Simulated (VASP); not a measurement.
# Mo2SeS3 (an interface model) in VASP: single point with PBEsol+D4

Aim: the single point of Mo2SeS3 (an interface model) with PBEsol+D4.

Everything below comes from runs of VASP 6.6.1. Logs are shortened: lines on timing, memory, paths and dates and some standing lists are left out, and cuts for length are marked.

## 1. The cell of the first run

The cell holds layers of an interface, 6 atoms: a = 3.185 Å, b = 3.185 Å, c = 24.520 Å, α = 90.00°, β = 90.00°, γ = 120.00°.

## 2. Single point, PBEsol+D4

File INCAR:

```
  ALGO = Normal
  DIPOL = 0.5 0.5 0.499
  EDIFF = 1E-6
  ENCUT = 400
  GGA = PS
  GGA_COMPAT = False
  IDIPOL = 3
  ISIF = 2
  ISMEAR = 0
  IVDW = 13
  LASPH = True
  LCHARG = False
  LDIPOL = True
  LREAL = False
  LWAVE = False
  NBANDS = 35
  NELM = 120
  NELMDL = -8
  PREC = Accurate
  SIGMA = 0.04
```

File KPOINTS:

```
k-points
0
Gamma
  12 12 1
```

File POSCAR:

```
Mo2SeS3
1.0
    3.1854282799      0.0000000000      0.0000000000
   -1.5927141399      2.7586618123      0.0000000000
    0.0000000000      0.0000000000     24.5200000000
S Mo Se
3 2 1
Direct
    0.6666666667      0.3333333333      0.3142977778
    0.6666666667      0.3333333333      0.4399372517
    0.3333333333      0.6666666667      0.5556547167
    0.3333333333      0.6666666667      0.3771019986
    0.6666666667      0.3333333333      0.6179585620
    0.3333333333      0.6666666667      0.6873009167
```

Potentials or basis: VASP PAW PBE potentials, release 64 (S, Mo_sv, Se).

Command:

```sh
$ cat potpaw_PBE.64/S/POTCAR potpaw_PBE.64/Mo_sv/POTCAR potpaw_PBE.64/Se/POTCAR > POTCAR
$ mpirun -np 1 vasp_std > vasp.out
```

OUTCAR:

```text
EDIFF = 1E-6
   ENCUT = 400
   GGA = PS
   ISIF = 2
   ISMEAR = 0
   IVDW = 13
   LASPH = True
   LREAL = False
   NELM = 120
   NELMDL = -8
   PREC = Accurate

 ion  position               nearest neighbor table
   1  0.667  0.333  0.314-   4 2.40   4 2.40   4 2.40
   2  0.667  0.333  0.440-   4 2.40   4 2.40   4 2.40
   3  0.333  0.667  0.556-   5 2.39   5 2.39   5 2.39
   4  0.333  0.667  0.377-   1 2.40   1 2.40   1 2.40   2 2.40   2 2.40   2 2.40
   5  0.667  0.333  0.618-   3 2.39   3 2.39   3 2.39   6 2.50   6 2.50   6 2.50
   6  0.333  0.667  0.687-   5 2.50   5 2.50   5 2.50

  LATTYP: Found a hexagonal cell.
 ALAT       =     3.1854282799
 C/A-ratio  =     7.6975520544

  Lattice vectors:

 A1 = (   3.1854282799,   0.0000000000,   0.0000000000)
 A2 = (  -1.5927141399,   2.7586618123,   0.0000000000)
 A3 = (   0.0000000000,   0.0000000000,  24.5200000000)

Analysis of symmetry for initial positions (statically):
=====================================================================
 Subroutine PRICEL returns:
 Original cell was already a primitive cell.

 Routine SETGRP: Setting up the symmetry group for a
 hexagonal supercell.

 Subroutine GETGRP returns: Found  6 space group operations
 (whereof  6 operations were pure point group operations)
 out of a pool of 24 trial point group operations.

The static configuration has the point symmetry C_3v.

Analysis of symmetry for dynamics (positions and initial velocities):
=====================================================================
 Subroutine PRICEL returns:
 Original cell was already a primitive cell.

 Routine SETGRP: Setting up the symmetry group for a
 hexagonal supercell.

 Subroutine GETGRP returns: Found  6 space group operations
 (whereof  6 operations were pure point group operations)
 out of a pool of 24 trial point group operations.

The dynamic configuration has the point symmetry C_3v.

 Subroutine INISYM returns: Found  6 space group operations
 (whereof  6 operations are pure point group operations),
 and found     1 'primitive' translations

----------------------------------------------------------------------------------------

                                     Primitive cell

  volume of cell :     215.4700

  direct lattice vectors                    reciprocal lattice vectors
     3.185428280  0.000000000  0.000000000     0.313929529  0.181247298  0.000000000
    -1.592714140  2.758661812  0.000000000     0.000000000  0.362494596  0.000000000
     0.000000000  0.000000000 24.520000000     0.000000000  0.000000000  0.040783034

  length of vectors
     3.185428280  3.185428280 24.520000000     0.362494596  0.362494596  0.040783034

  position of ions in fractional coordinates (direct lattice)
     0.666666667  0.333333333  0.314297778
     0.666666667  0.333333333  0.439937252
     0.333333333  0.666666667  0.555654717
     0.333333333  0.666666667  0.377101999
     0.666666667  0.333333333  0.617958562
     0.333333333  0.666666667  0.687300917

  ion indices of the primitive-cell ions
   primitive index   ion index
                 1           1
                 2           2
                 3           3
                 4           4
                 5           5
                 6           6

----------------------------------------------------------------------------------------

 KPOINTS: k-points

Automatic generation of k-mesh.
 Grid dimensions read from file:
 generate k-points for:   12   12    1

 Generating k-lattice:

  Cartesian coordinates                     Fractional coordinates (reciprocal lattice)
     0.026160794  0.015103942  0.000000000     0.083333333  0.000000000  0.000000000
     0.000000000  0.030207883  0.000000000     0.000000000  0.083333333  0.000000000
     0.000000000  0.000000000  0.040783034     0.000000000  0.000000000  1.000000000

  Length of vectors
     0.030207883  0.030207883  0.040783034

  Shift w.r.t. Gamma in fractional coordinates (k-lattice)
     0.000000000  0.000000000  0.000000000

 Subroutine IBZKPT returns following result:
 ===========================================

 Found     19 irreducible k-points:

 Following reciprocal coordinates:
            Coordinates               Weight
  0.000000  0.000000  0.000000      1.000000
  0.083333  0.000000  0.000000      6.000000
  0.166667  0.000000  0.000000      6.000000
  0.250000  0.000000  0.000000      6.000000
  0.333333  0.000000  0.000000      6.000000
  0.416667  0.000000  0.000000      6.000000
[... 11 lines left out ...]
  0.333333  0.250000  0.000000     12.000000
  0.333333  0.333333  0.000000      2.000000
   k-points           NKPTS =     19   k-points in BZ     NKDIM =     19   number of bands    NBANDS=     35
   number of dos      NEDOS =    301   number of ions     NIONS =      6
   total plane-waves  NPLWV =  92160
   dimension x,y,z NGX =    24 NGY =   24 NGZ =  160
   dimension x,y,z NGXF=    48 NGYF=   48 NGZF=  320
   ions per type =               3   2   1
   NGX,Y,Z   is equivalent  to a cutoff of  12.53, 12.53, 10.85 a.u.
   NGXF,Y,Z  is equivalent  to a cutoff of  25.05, 25.05, 21.70 a.u.
 SYSTEM =  unknown system
   PREC   = accura    normal or accurate (medium, high low for compatibility)
   ISTART =      0    job   : 0-new  1-cont  2-samecut
   ICHARG =      2    charge: 1-file 2-atom 10-const
   ISPIN  =      1    spin polarized calculation?
   LNONCOLLINEAR =      F non collinear calculations
   LSORBIT =      F    spin-orbit coupling
   LASPH  =      T    aspherical Exc in radial PAW
   ENCUT  =  400.0 eV  29.40 Ry    5.42 a.u.   5.19  5.19 39.99*2*pi/ulx,y,z
   NELM   =    120;   NELMIN=  2; NELMDL= -8     # of ELM steps
   EDIFF  = 0.1E-05   stopping-criterion for ELM
   LREAL  =      F    real-space projection
   EDIFFG = 0.1E-04   stopping-criterion for IOM
   NSW    =      0    number of steps for IOM
   IBRION =     -1    ionic relax: 0-MD 1-quasi-New 2-CG
   NFREE  =      0    steps in history (QN), initial steepest desc. (CG)
   ISIF   =      2    stress and relaxation
   ISYM   =      2    0-nonsym 1-usesym 2-fastsym
   POTIM  = 0.5000    time-step for ionic-motion
   TEBEG  =    0.0;   TEEND  =   0.0 temperature during run
   PSTRESS=    0.0 pullay stress
   NELECT =      52.0000    total number of electrons
   NUPDOWN=      -1.0000    fix difference up-down
   EMIN   =  10.00;   EMAX   =-10.00  energy-range for DOS
   EFERMI =   0.00;   METHOD = LEGACY
   ISMEAR =     0;   SIGMA  =   0.04  broadening in eV -4-tet -1-fermi 0-gaus
   EFERMI_NEDOS =   21; number of points for ismear=-14 and -15
   IALGO  =     38    algorithm
   IMIX   =      4    mixing-type and parameters
     AMIX     =   0.40;   BMIX     =  1.00
     AMIX_MAG =   1.60;   BMIX_MAG =  1.00
  volume/ion in A,a.u.               =      35.91       242.34
  Fermi-wavevector in a.u.,A,eV,Ry     =   1.019249  1.926102 14.134669  1.038869
  Thomas-Fermi vector in A             =   2.152752
   LORBIT       =      0    0 simple, 1 ext, 2 COOP (PROOUT), +10 PAW based schemes
   GGA     = PS    functional components
   LHFCALC =     F    Hartree Fock is set to
   AEXX    =    0.0000 exact exchange contribution
   IVDW    =    13    specifies the selected vdW correction
   LEPSILON=     F    determine dielectric tensor
   LRPA    =     F    only Hartree local field effects (RPA)
 non-spin polarized calculation
 Gauss-broadening in eV      SIGMA  =   0.04
  energy-cutoff  :      400.00
  volume of cell :      215.47
 maximum number of plane-waves:      3940
 NGX is ok and might be reduce to    24
   NGX = 11   NGY = 11   NGZ = 79

 dipolmoment           0.000000      0.000000      0.000031 electrons x Angstroem

 number of electron      51.9999996 magnetization

 dipolmoment           0.000000      0.000000     -0.034513 electrons x Angstroem

 Free energy of the ion-electron system (eV)
  ---------------------------------------------------
  ext. energy  EPLUGINS =         0.00000000
  ---------------------------------------------------
  free energy    TOTEN  =       -45.89220028 eV

  energy without entropy =      -45.89220028  energy(sigma->0) =      -45.89220028

 E-fermi :   1.5971     XC(G=0):  -5.9385

 val. band max:        1.3244804923   @ k =   0.0000   0.0000   0.0000
 cond. band min:       2.2106421982   @ k =   0.3333   0.3333   0.0000
 fundamental gap:      0.8861617059
 Fermi energy:         1.5970895814

 k-point     1 :       0.0000    0.0000    0.0000
  band No.  band energies     occupation
      1     -60.1299      2.00000
      2     -60.0562      2.00000
      3     -34.3139      2.00000
      4     -34.2879      2.00000
      5     -34.1091      2.00000
      6     -34.1091      2.00000
[... 27 lines left out ...]
     34       3.9640      0.00000
     35       5.4668      0.00000

 k-point     2 :       0.0833    0.0000    0.0000
  band No.  band energies     occupation
      1     -60.1273      2.00000
      2     -60.0537      2.00000
      3     -34.3089      2.00000
      4     -34.2827      2.00000
      5     -34.1351      2.00000
      6     -34.1151      2.00000
[... 27 lines left out ...]
     34       3.8929      0.00000
     35       5.6414      0.00000

 k-point     3 :       0.1667    0.0000    0.0000
  band No.  band energies     occupation
      1     -60.1204      2.00000
      2     -60.0468      2.00000
      3     -34.2950      2.00000
      4     -34.2685      2.00000
      5     -34.2059      2.00000
      6     -34.1312      2.00000
[... 27 lines left out ...]
     34       4.1860      0.00000
     35       6.0600      0.00000
[... 533 lines left out ...]
 k-point    18 :       0.3333    0.2500    0.0000
  band No.  band energies     occupation
      1     -60.0884      2.00000
      2     -60.0148      2.00000
      3     -34.4231      2.00000
      4     -34.3376      2.00000
      5     -34.3061      2.00000
      6     -34.2303      2.00000
[... 27 lines left out ...]
     34       5.4943      0.00000
     35       7.3239      0.00000

 k-point    19 :       0.3333    0.3333    0.0000
  band No.  band energies     occupation
      1     -60.0871      2.00000
      2     -60.0135      2.00000
      3     -34.3955      2.00000
      4     -34.3493      2.00000
      5     -34.3095      2.00000
      6     -34.2658      2.00000
[... 27 lines left out ...]
     34       5.5100      0.00000
     35       7.2445      0.00000

------------------------ aborting loop because EDIFF is reached ----------------------------------------

 vacuum level on the upper side and lower side of the slab       (xc-potential included)        -0.413         0.233

  DFT-D4 for vdW energy calculation

  Edisp (eV):   -1.29323

  FORCE on cell =-STRESS in cart. coord.  units (eV):
  Direction    XX          YY          ZZ          XY          YZ          ZX
  --------------------------------------------------------------------------------------
  -------------------------------------------------------------------------------------
  Total      -1.94255    -1.94255    -0.09872    -0.00000     0.00000     0.00000
  in kB     -14.44426   -14.44426    -0.73404    -0.00000     0.00000     0.00000
  external pressure =       -9.87 kB  Pullay stress =        0.00 kB

 VOLUME and BASIS-vectors are now :
 -----------------------------------------------------------------------------
  energy-cutoff  :      400.00
  volume of cell :      215.47
      direct lattice vectors                 reciprocal lattice vectors
     3.185428280  0.000000000  0.000000000     0.313929529  0.181247298  0.000000000
    -1.592714140  2.758661812  0.000000000     0.000000000  0.362494596  0.000000000
     0.000000000  0.000000000 24.520000000     0.000000000  0.000000000  0.040783034

 POSITION                                       TOTAL-FORCE (eV/Angst)
 -----------------------------------------------------------------------------------
      1.59271      0.91955      7.70658         0.000000      0.000000     -0.002942
      1.59271      0.91955     10.78726        -0.000000      0.000000     -0.003369
     -0.00000      1.83911     13.62465        -0.000000      0.000000      0.000442
     -0.00000      1.83911      9.24654        -0.000000     -0.000000     -0.002331
      1.59271      0.91955     15.15234         0.000000      0.000000     -0.042212
     -0.00000      1.83911     16.85262        -0.000000      0.000000      0.050412
 -----------------------------------------------------------------------------------
    total drift:                               -0.000000      0.000000      0.000798

  FREE ENERGIE OF THE ION-ELECTRON SYSTEM (eV)
  ---------------------------------------------------
  free  energy   TOTEN  =       -47.1854257951 eV

  energy  without entropy=      -47.1854257951  energy(sigma->0) =      -47.18542580

 vacuum level on the upper side and lower side of the slab         5.864         6.525
```

It took 3.1 min on 1 thread of Intel Xeon (Emerald Rapids), shared host; peak memory 0.33 GiB.

Results:

| Quantity | Value |
| --- | --- |
| Free energy | -47.1854 eV |
| Largest force | 0.050 eV/Å |
| Band gap on the k mesh | 0.89 eV (least direct gap 1.60 eV) |
| Dispersion energy per atom | -0.216 eV |

Forces on the atoms (eV/Å):
```
S    0.000  0.000 -0.003
S    0.000  0.000 -0.003
S    0.000  0.000  0.000
Mo   0.000  0.000 -0.002
Mo   0.000  0.000 -0.042
Se   0.000  0.000  0.050
```

Levels at points of the mesh, in eV from the valence-band top:
```tsv
k point	band 22	band 23	band 24	band 25	band 26	band 27	band 28	band 29	band 30	band 31
(0.00, 0.00, 0.00)	-2.12	-1.87	-1.87	-0.96	0.00	2.05	2.05	2.21	2.21	2.38
(0.50, 0.00, 0.00)	-2.51	-1.77	-1.47	-1.37	-1.33	1.51	1.56	1.90	2.09	2.94
```

Caveat: the PAW data sets were made with another functional, which shifts forces and pressure a little.
